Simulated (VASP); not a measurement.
# Hf (P6_3/mmc) in VASP: single point with PBEsol

Aim: the single point of Hf with PBEsol.

Everything below comes from runs of VASP 6.6.1. Logs are shortened: lines on timing, memory, paths and dates and some standing lists are left out, and cuts for length are marked.

### Step 1. The cell of the first run

It takes space group P6_3/mmc (No. 194, hexagonal). Conventional cell: a = 3.160 Å, b = 3.160 Å, c = 5.000 Å, α = 90.00°, β = 90.00°, γ = 120.00°. Hf (site symmetry -6m2) has 12 Hf at 3.09 to 3.16 Å within 4.1 Å.

### Step 2. Single point, PBEsol

The input, INCAR:

```
SYSTEM = Hf
PREC     = Accurate       ! precision mode
ENCUT    = 500            ! plane-wave cutoff, eV
EDIFF    = 1E-6           ! SCF threshold, eV
ISMEAR   = -1             ! smearing method
SIGMA    = 0.05           ! smearing width, eV
LREAL    = .FALSE.        ! projectors in reciprocal space
LASPH    = .TRUE.         ! aspherical terms in the spheres
NELM     = 120            ! most SCF steps
ALGO     = Normal         ! electronic algorithm
ISIF     = 2              ! what is computed and relaxed
LWAVE    = .FALSE.        ! write WAVECAR
LCHARG   = .FALSE.        ! write CHGCAR
GGA      = PS             ! functional
NBANDS   = 17             ! bands
GGA_COMPAT= .FALSE.
```

The input, KPOINTS:

```
regular mesh
0
G
  12 12 7
  0 0 0
```

The input, POSCAR:

```
Hf
1.0
    3.1596308846      0.0000000000      0.0000000000
   -1.5798154423      2.7363206127      0.0000000000
    0.0000000000      0.0000000000      5.0003035393
Hf
2
Direct
    0.3333333333      0.6666666667      0.2500000000
    0.6666666667      0.3333333333      0.7500000000
```

Potentials or basis: VASP PAW PBE potentials, release 64 (Hf_pv).

Launch:

```sh
$ cat potpaw_PBE.64/Hf_pv/POTCAR > POTCAR
$ mpirun -np 1 vasp_std > vasp.out
```

OUTCAR:

```text
SYSTEM = Hf
   PREC = Accurate
   ENCUT = 500
   EDIFF = 1E-6
   ISMEAR = -1
   LREAL = .FALSE.
   LASPH = .TRUE.
   NELM = 120
   ISIF = 2
   GGA = PS

 ion  position               nearest neighbor table
   1  0.333  0.667  0.250-   2 3.09   2 3.09   2 3.09   2 3.09   2 3.09   2 3.09
   2  0.667  0.333  0.750-   1 3.09   1 3.09   1 3.09   1 3.09   1 3.09   1 3.09

  LATTYP: Found a hexagonal cell.
 ALAT       =     3.1596308846
 C/A-ratio  =     1.5825593944

  Lattice vectors:

 A1 = (   3.1596308846,   0.0000000000,   0.0000000000)
 A2 = (  -1.5798154423,   2.7363206127,   0.0000000000)
 A3 = (   0.0000000000,   0.0000000000,   5.0003035393)

Analysis of symmetry for initial positions (statically):
=====================================================================
 Subroutine PRICEL returns:
 Original cell was already a primitive cell.

 Routine SETGRP: Setting up the symmetry group for a
 hexagonal supercell.

 Subroutine GETGRP returns: Found 24 space group operations
 (whereof 12 operations were pure point group operations)
 out of a pool of 24 trial point group operations.

The static configuration has the point symmetry D_3d.
 The point group associated with its full space group is D_6h.

Analysis of symmetry for dynamics (positions and initial velocities):
=====================================================================
 Subroutine PRICEL returns:
 Original cell was already a primitive cell.

 Routine SETGRP: Setting up the symmetry group for a
 hexagonal supercell.

 Subroutine GETGRP returns: Found 24 space group operations
 (whereof 12 operations were pure point group operations)
 out of a pool of 24 trial point group operations.

The dynamic configuration has the point symmetry D_3d.
 The point group associated with its full space group is D_6h.

 Subroutine INISYM returns: Found 24 space group operations
 (whereof 12 operations are pure point group operations),
 and found     1 'primitive' translations

----------------------------------------------------------------------------------------

                                     Primitive cell

  volume of cell :      43.2314

  direct lattice vectors                    reciprocal lattice vectors
     3.159630885  0.000000000  0.000000000     0.316492665  0.182727125  0.000000000
    -1.579815442  2.736320613  0.000000000     0.000000000  0.365454251  0.000000000
     0.000000000  0.000000000  5.000303539     0.000000000  0.000000000  0.199987859

  length of vectors
     3.159630885  3.159630885  5.000303539     0.365454251  0.365454251  0.199987859

  position of ions in fractional coordinates (direct lattice)
     0.333333333  0.666666667  0.250000000
     0.666666667  0.333333333  0.750000000

  ion indices of the primitive-cell ions
   primitive index   ion index
                 1           1
                 2           2

----------------------------------------------------------------------------------------

 KPOINTS: regular mesh

Automatic generation of k-mesh.
 Grid dimensions read from file:
 generate k-points for:   12   12    7

 Generating k-lattice:

  Cartesian coordinates                     Fractional coordinates (reciprocal lattice)
     0.026374389  0.015227260  0.000000000     0.083333333  0.000000000  0.000000000
     0.000000000  0.030454521  0.000000000     0.000000000  0.083333333  0.000000000
     0.000000000  0.000000000  0.028569694     0.000000000  0.000000000  0.142857143

  Length of vectors
     0.030454521  0.030454521  0.028569694

  Shift w.r.t. Gamma in fractional coordinates (k-lattice)
     0.000000000  0.000000000  0.000000000

 Subroutine IBZKPT returns following result:
 ===========================================

 Found     76 irreducible k-points:

 Following reciprocal coordinates:
            Coordinates               Weight
  0.000000  0.000000  0.000000      1.000000
  0.083333  0.000000  0.000000      6.000000
  0.166667  0.000000  0.000000      6.000000
  0.250000  0.000000  0.000000      6.000000
  0.333333  0.000000  0.000000      6.000000
  0.416667  0.000000  0.000000      6.000000
[... 16 lines left out ...]
  0.250000  0.000000  0.142857     12.000000
  0.333333  0.000000  0.142857     12.000000
 [... further k-points ...]
   k-points           NKPTS =     76   k-points in BZ     NKDIM =     76   number of bands    NBANDS=     17
   number of dos      NEDOS =    301   number of ions     NIONS =      2
   total plane-waves  NPLWV =  20736
   dimension x,y,z NGX =    24 NGY =   24 NGZ =   36
   dimension x,y,z NGXF=    48 NGYF=   48 NGZF=   72
   ions per type =               2
   NGX,Y,Z   is equivalent  to a cutoff of  12.63, 12.63, 11.97 a.u.
   NGXF,Y,Z  is equivalent  to a cutoff of  25.26, 25.26, 23.94 a.u.
 SYSTEM =  Hf
   PREC   = accura    normal or accurate (medium, high low for compatibility)
   ISTART =      0    job   : 0-new  1-cont  2-samecut
   ICHARG =      2    charge: 1-file 2-atom 10-const
   ISPIN  =      1    spin polarized calculation?
   LNONCOLLINEAR =      F non collinear calculations
   LSORBIT =      F    spin-orbit coupling
   LASPH  =      T    aspherical Exc in radial PAW
   ENCUT  =  500.0 eV  36.75 Ry    6.06 a.u.   5.76  5.76  9.12*2*pi/ulx,y,z
   NELM   =    120;   NELMIN=  2; NELMDL= -5     # of ELM steps
   EDIFF  = 0.1E-05   stopping-criterion for ELM
   LREAL  =      F    real-space projection
   EDIFFG = 0.1E-04   stopping-criterion for IOM
   NSW    =      0    number of steps for IOM
   IBRION =     -1    ionic relax: 0-MD 1-quasi-New 2-CG
   NFREE  =      0    steps in history (QN), initial steepest desc. (CG)
   ISIF   =      2    stress and relaxation
   ISYM   =      2    0-nonsym 1-usesym 2-fastsym
   POTIM  = 0.5000    time-step for ionic-motion
   TEBEG  =    0.0;   TEEND  =   0.0 temperature during run
   PSTRESS=    0.0 pullay stress
   NELECT =      20.0000    total number of electrons
   NUPDOWN=      -1.0000    fix difference up-down
   EMIN   =  10.00;   EMAX   =-10.00  energy-range for DOS
   EFERMI =   0.00;   METHOD = LEGACY
   ISMEAR =    -1;   SIGMA  =   0.05  broadening in eV -4-tet -1-fermi 0-gaus
   EFERMI_NEDOS =   21; number of points for ismear=-14 and -15
   IALGO  =     38    algorithm
   IMIX   =      4    mixing-type and parameters
     AMIX     =   0.40;   BMIX     =  1.00
     AMIX_MAG =   1.60;   BMIX_MAG =  1.00
  volume/ion in A,a.u.               =      21.62       145.87
  Fermi-wavevector in a.u.,A,eV,Ry     =   1.266149  2.392675 21.811964  1.603134
  Thomas-Fermi vector in A             =   2.399365
   LORBIT       =      0    0 simple, 1 ext, 2 COOP (PROOUT), +10 PAW based schemes
   GGA     = PS    functional components
   LHFCALC =     F    Hartree Fock is set to
   AEXX    =    0.0000 exact exchange contribution
   IVDW    =     0    specifies the selected vdW correction
   LEPSILON=     F    determine dielectric tensor
   LRPA    =     F    only Hartree local field effects (RPA)
 non-spin polarized calculation
  energy-cutoff  :      500.00
  volume of cell :       43.23
 maximum number of plane-waves:      1108
 NGX is ok and might be reduce to    24

 number of electron      19.9999996 magnetization

 Free energy of the ion-electron system (eV)
  ---------------------------------------------------
  ext. energy  EPLUGINS =         0.00000000
  ---------------------------------------------------
  free energy    TOTEN  =       -21.01151288 eV

  energy without entropy =      -20.99800225  energy(sigma->0) =      -21.00475756

 E-fermi :   5.0021     XC(G=0): -11.5496

 val. band max:        4.9998267935   @ k =   0.0000   0.0000   0.4286
 cond. band min:       5.0160355665   @ k =   0.3333   0.3333   0.2857
 fundamental gap:      0.0162087729
 Fermi energy:         5.0021217488

 k-point     1 :       0.0000    0.0000    0.0000
  band No.  band energies     occupation
      1     -26.0096      2.00000
      2     -25.1748      2.00000
      3     -25.1748      2.00000
      4     -25.0315      2.00000
      5     -25.0315      2.00000
      6     -25.0307      2.00000
[... 9 lines left out ...]
     16       7.6911      0.00000
     17      10.5119      0.00000

 k-point     2 :       0.0833    0.0000    0.0000
  band No.  band energies     occupation
      1     -25.9894      2.00000
      2     -25.2183      2.00000
      3     -25.1893      2.00000
      4     -25.0775      2.00000
      5     -25.0400      2.00000
      6     -25.0372      2.00000
[... 9 lines left out ...]
     16       7.4839      0.00000
     17      10.6824      0.00000

 k-point     3 :       0.1667    0.0000    0.0000
  band No.  band energies     occupation
      1     -25.9313      2.00000
      2     -25.3372      2.00000
      3     -25.2278      2.00000
      4     -25.1996      2.00000
      5     -25.0680      2.00000
      6     -25.0541      2.00000
[... 9 lines left out ...]
     16       7.7995      0.00000
     17      11.0338      0.00000

 k-point     4 :       0.2500    0.0000    0.0000
  band No.  band energies     occupation
      1     -25.8435      2.00000
      2     -25.4995      2.00000
      3     -25.3587      2.00000
      4     -25.2780      2.00000
      5     -25.1147      2.00000
      6     -25.0789      2.00000
[... 9 lines left out ...]
     16       8.6981      0.00000
     17      11.3572      0.00000

 k-point     5 :       0.3333    0.0000    0.0000
  band No.  band energies     occupation
      1     -25.7395      2.00000
      2     -25.6611      2.00000
      3     -25.5100      2.00000
      4     -25.3262      2.00000
      5     -25.1772      2.00000
      6     -25.1050      2.00000
[... 9 lines left out ...]
     16       9.8076      0.00000
     17      11.5733      0.00000

 k-point     6 :       0.4167    0.0000    0.0000
  band No.  band energies     occupation
      1     -25.7784      2.00000
      2     -25.6419      2.00000
      3     -25.6166      2.00000
      4     -25.3606      2.00000
      5     -25.2443      2.00000
      6     -25.1247      2.00000
[... 9 lines left out ...]
     16      10.9297      0.00000
     17      11.6855      0.00000

 k-point     7 :       0.5000    0.0000    0.0000
  band No.  band energies     occupation
      1     -25.8210      2.00000
      2     -25.6549      2.00000
      3     -25.5957      2.00000
      4     -25.3730      2.00000
      5     -25.2793      2.00000
      6     -25.1320      2.00000
[... 9 lines left out ...]
     16      11.7190      0.00000
     17      12.2253      0.00000

 k-point     8 :       0.0833    0.0833    0.0000
  band No.  band energies     occupation
      1     -25.9502      2.00000
      2     -25.2908      2.00000
      3     -25.2355      2.00000
      4     -25.1445      2.00000
      5     -25.0587      2.00000
      6     -25.0547      2.00000
[... 9 lines left out ...]
     16       7.6720      0.00000
     17      10.8825      0.00000
[... 203 lines left out ...]
      1     -25.7022      2.00000
      2     -25.5516      2.00000
      3     -25.5516      2.00000
      4     -25.4269      2.00000
      5     -25.4269      2.00000
      6     -25.3878      2.00000
[... 9 lines left out ...]
     16      10.9232      0.00000
     17      10.9235      0.00000

 k-point    20 :       0.0000    0.0000    0.1429
  band No.  band energies     occupation
      1     -25.9646      2.00000
      2     -25.1678      2.00000
      3     -25.1678      2.00000
      4     -25.0831      2.00000
      5     -25.0386      2.00000
      6     -25.0386      2.00000
[... 9 lines left out ...]
     16       8.0072      0.00000
     17      10.5945      0.00000

 k-point    21 :       0.0833    0.0000    0.1429
  band No.  band energies     occupation
      1     -25.9470      2.00000
      2     -25.2100      2.00000
      3     -25.1819      2.00000
      4     -25.1223      2.00000
      5     -25.0526      2.00000
      6     -25.0449      2.00000
[... 9 lines left out ...]
     16       7.8848      0.00000
     17      10.7328      0.00000

 k-point    22 :       0.1667    0.0000    0.1429
  band No.  band energies     occupation
      1     -25.8977      2.00000
      2     -25.3250      2.00000
      3     -25.2385      2.00000
      4     -25.2193      2.00000
      5     -25.0796      2.00000
      6     -25.0628      2.00000
[... 9 lines left out ...]
     16       7.9162      0.00000
     17      11.0096      0.00000

 k-point    23 :       0.2500    0.0000    0.1429
  band No.  band energies     occupation
      1     -25.8301      2.00000
      2     -25.4768      2.00000
      3     -25.3919      2.00000
      4     -25.2683      2.00000
      5     -25.1195      2.00000
      6     -25.0889      2.00000
[... 9 lines left out ...]
     16       8.6185      0.00000
     17      11.2513      0.00000

 k-point    24 :       0.3333    0.0000    0.1429
  band No.  band energies     occupation
      1     -25.7874      2.00000
      2     -25.5987      2.00000
      3     -25.5287      2.00000
      4     -25.3155      2.00000
      5     -25.1722      2.00000
      6     -25.1162      2.00000
[... 9 lines left out ...]
     16       9.6515      0.00000
     17      11.4164      0.00000

 [... further k-points ...]

------------------------ aborting loop because EDIFF is reached ----------------------------------------

  FORCE on cell =-STRESS in cart. coord.  units (eV):
  Direction    XX          YY          ZZ          XY          YZ          ZX
  --------------------------------------------------------------------------------------
  -------------------------------------------------------------------------------------
  Total       -0.0847780     -0.0847780     -0.1180707      0.0000000     -0.0000000      0.0000000
  in kB       -3.1419108     -3.1419108     -4.3757568      0.0000000     -0.0000000      0.0000000
  external PRESSURE =      -3.5531928 kB  Pullay stress =       0.0000000 kB

 VOLUME and BASIS-vectors are now :
 -----------------------------------------------------------------------------
  energy-cutoff  :      500.00
  volume of cell :       43.23
      direct lattice vectors                 reciprocal lattice vectors
     3.159630885  0.000000000  0.000000000     0.316492665  0.182727125  0.000000000
    -1.579815442  2.736320613  0.000000000     0.000000000  0.365454251  0.000000000
     0.000000000  0.000000000  5.000303539     0.000000000  0.000000000  0.199987859

 POSITION                                       TOTAL-FORCE (eV/Angst)
 -----------------------------------------------------------------------------------
     -0.00000      1.82421      1.25008        -0.000000      0.000000      0.000000
      1.57982      0.91211      3.75023         0.000000     -0.000000      0.000000
 -----------------------------------------------------------------------------------
    total drift:                               -0.000000      0.000000     -0.000000

  FREE ENERGIE OF THE ION-ELECTRON SYSTEM (eV)
  ---------------------------------------------------
  free  energy   TOTEN  =       -21.0115128807 eV

  energy  without entropy=      -20.9980022453  energy(sigma->0) =      -21.00475756
```

Wall time 33 s (1 thread of Intel Xeon (Emerald Rapids), shared host); peak memory 0.18 GiB.

Results:

* Free energy: -21.0115 eV
* Pressure: -0.4 GPa
* Band gap on the k mesh: zero (bands 10 and 11 overlap by 1.45 eV)

Stress tensor (GPa, compression positive):
```
-0.31  0.00  0.00
 0.00 -0.31  0.00
 0.00  0.00 -0.44
```

Levels at points of the mesh, in eV from the Fermi level:
```
           k point  band 7  band 8  band 9  band 10  band 11  band 12  band 13  band 14
(0.00, 0.00, 0.00)   -7.51   -3.83    0.79     1.17     1.17     1.46     2.03     2.03
(0.50, 0.00, 0.00)   -3.42   -2.88   -2.34    -0.73     0.76     0.91     1.73     6.11
```

Caveat: the PAW data sets were made with another functional, which shifts forces and pressure a little; spin-orbit coupling is left out, which moves the levels of the heavy elements.
